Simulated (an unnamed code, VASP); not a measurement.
**Pb: VASP beside the unnamed code**

```
CELL_PARAMETERS angstrom
3.25054 0.00000 0.00000
0.00000 3.25054 0.00000
0.00000 0.00000 3.25054
ATOMIC_POSITIONS crystal
Pb 0.00000 0.00000 0.00000
```

Alike in both runs: task relaxation of cell and atoms; functional PBE; k mesh 12 × 12 × 12; occupations gaussian, width 0.1 eV; no spin polarisation.

```csv
,VASP,unnamed code
version,VASP 6.6.1,unnamed code
potentials or method,"VASP PAW PBE potentials, release 64 (Pb_d), cutoff 500 eV","scalar-relativistic, plane waves, PAW"
valence electrons in the cell,14,14
```

VASP gave:

```
gap on the k mesh at the Fermi level, each at its own relaxed structure (eV) : none
relaxed volume (Å³/atom)                                                     : 34.35
relaxed cell length with the largest relative difference (Å)                 : 3.251
```

Q: Estimate the unnamed code's values.

A: gap on the k mesh at the Fermi level, each at its own relaxed structure (eV): none; relaxed volume (Å³/atom): 34.47; relaxed cell length with the largest relative difference (Å): 3.254.

A gap of «none» marks a metal or a gap that the smearing closes.

Spin-orbit coupling is off throughout. Noted on VASP's run: the relaxation stopped at its first step, so nothing moved.

Run times:

- unnamed code: 2.7 s of wall time on 2 threads of an Arm Neoverse V2, started by `dft run input.yaml --threads 2 --pin off --max-ram 5120MiB --backend cpu --events-out ev --progress --plain --runs-dir out`.

Each time is that of a single run on a host shared with other jobs, which can slow it. The unnamed code's time covers its whole relaxation, of 3 steps. The unnamed code was a development build. These times show the scale of the cost.
